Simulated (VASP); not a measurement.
Runs of VASP 6.6.1 on Al2O3. The structure is that of space group R32 (No. 155), or close to it. The cells are those of the table. 

| task | cell | smearing | gap on the mesh (eV) | pressure (GPa) | relaxed volume (Å³/atom) | largest force (eV/Å) |
| --- | --- | --- | --- | --- | --- | --- |
| relaxation of cell and atoms | relaxed from a = 3.421 Å, angles 73.7°, 5 atoms | gaussian 0.1 eV | 3.38 | 0.0 | 9.17 | - |
| single point | a = 3.621 Å, angles 81.3°, 5 atoms | gaussian 0.02 eV | 3.36 | -0.4 | - | 0.01 |
| single point | a = 3.421 Å, angles 73.7°, 5 atoms | gaussian 0.1 eV | 3.61 | 72.5 | - | (a) |
| single point | a = 3.621 Å, angles 81.3°, 5 atoms | gaussian 0.1 eV | 3.36 | -0.4 | - | 0.01 |
| relaxation of cell and atoms | relaxed from a = 3.621 Å, angles 81.3°, 5 atoms | gaussian 0.02 eV | 3.38 | 0.0 | (b) | 0.01 |

Alike in all rows: level PBE; potentials or basis VASP PAW PBE potentials, release 64 (Al, O); no spin polarisation; k mesh 6 × 6 × 6; cutoff (eV) 600.

Question: Fill in the values left out.

Answer: (a) 2.01; (b) 9.18.

Caveats: the volume moved by over 15 % at a fixed basis, so the end points are rough (some runs); forces of over 1 eV/Å act on the atoms, so gaps and moduli don't describe the material at rest (some runs).

A k mesh can miss the band edges.

Wall times with 5 atoms in the input: PBE single point (3 runs), 12 to 16 s each; PBE cell relaxation (2 runs), 27 to 72 s each. They ran on one MPI rank of Intel Xeon 6975P-C (Granite Rapids). Launch command: `mpirun -np 1 vasp_std > vasp.out`. The times give a sense of scale, and aren't a controlled comparison. The hosts were shared with other jobs.
